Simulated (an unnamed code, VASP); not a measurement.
One calculation of Sb, two programs

File POSCAR:

```
Sb
1.0
   -2.9232937249      2.9217531646      1.5557488802
    2.9217531646     -2.9232937249      1.5557488802
    2.9424576076      2.9424576076     -1.5585704192
Sb
2
Direct
    0.0001435861      0.9998564139      0.0000000000
    0.7498564139      0.2501435861      0.5000000000
```

INCAR.step1

```
SYSTEM = Sb
PREC = Accurate
ENCUT = 520
ISMEAR = -1
SIGMA = 0.1
LREAL = .FALSE.
LASPH = .TRUE.
NELM = 100
NBANDS = 12
GGA = PE
ALGO = Normal
EDIFF = 1E-4
LWAVE = .TRUE.
LCHARG = .FALSE.
```

File INCAR.step2:

```
SYSTEM = Sb
PREC = Accurate
ENCUT = 520
EDIFF = 1E-7
ISMEAR = -1
SIGMA = 0.1
LREAL = .FALSE.
LASPH = .TRUE.
NELM = 100
ALGO = Normal
ISIF = 2
LWAVE = .FALSE.
LCHARG = .TRUE.
METAGGA = R2SCAN
LMIXTAU = .TRUE.
LELF = .TRUE.
LVHAR = .TRUE.
NBANDS = 12
ISTART = 1
```

Contents of KPOINTS:

```
Automatic mesh
0
G
  13 13 8
  0 0 0
```

Input for the unnamed code:

```yaml
crystal:
  lattice:
    - [-2.9232937249, 2.9217531646, 1.5557488802]
    - [2.9217531646, -2.9232937249, 1.5557488802]
    - [2.9424576076, 2.9424576076, -1.5585704192]
  atoms:
    - { symbol: Sb, position: [0.0001435861, 0.9998564139, 0.0] }
    - { symbol: Sb, position: [0.7498564139, 0.2501435861, 0.5] }
hamiltonian:
  xc: r2scan
  pseudopotentials:
    kind: paw
    paw:
      Sb: "pseudopotentials/Sb.paw"
basis:
  ecutwfc: 500
  fft_grid_basis: typed
kpoints:
  mp_grid: { grid: [13, 13, 8], shift: [0, 0, 0] }
magnetization:
  spin_polarized: false
scf:
  occupations: { method: fermi_dirac, width: 0.1 }
  lower_state_search: "off"
output:
  stress: true
```

Alike in both runs: task single point; functional r2SCAN; k mesh 13 × 13 × 8; occupations fermi-dirac, width 0.1 eV; no spin polarisation.

|  | VASP | unnamed code |
| --- | --- | --- |
| version | VASP 6.6.1 | unnamed code |
| potentials or method | VASP PAW PBE potentials, release 64 (Sb) | plane waves (500 eV) with PAW, scalar-relativistic |
| plane-wave cutoff (eV) | 520 | 500 |
| valence electrons in the cell | 10 | 30 |

The unnamed code gave:

```
pressure (GPa)                                                : 6.2
traceless stress, the component that is largest in VASP (GPa) : -0.60
```

Q: Which values does VASP return?

A: Pressure (GPa): 6.3; traceless stress, the component that is largest in VASP (GPa): -0.62.

VASP's potentials were made for PBE, not for r2SCAN. The functional is the same, so the differences come from potentials, cutoffs and numerics. VASP's potentials hold 10 valence electrons a cell and the unnamed code's 30, so a difference there can come from the potentials and not from the codes.

Neither program's run includes spin-orbit coupling.

How long it took:

|  | unnamed code | VASP |
| --- | --- | --- |
| wall time | 58 s | not given |
| run on | 1 thread | 1 core |
| processor | Intel Xeon Platinum 8259CL (Skylake/Cascade Lake) | Intel Xeon 8259CL |
| launch command | `dft run input.yaml --threads 1 --pin off --max-ram 3584MiB --backend cpu --events-out ev --progress --plain --runs-dir out` | `mpirun -np 1 vasp_std > vasp.out` |

Each time is that of a single run on a host shared with other jobs, which can slow it. A time includes anything else that the run computed. The unnamed code was a development build.
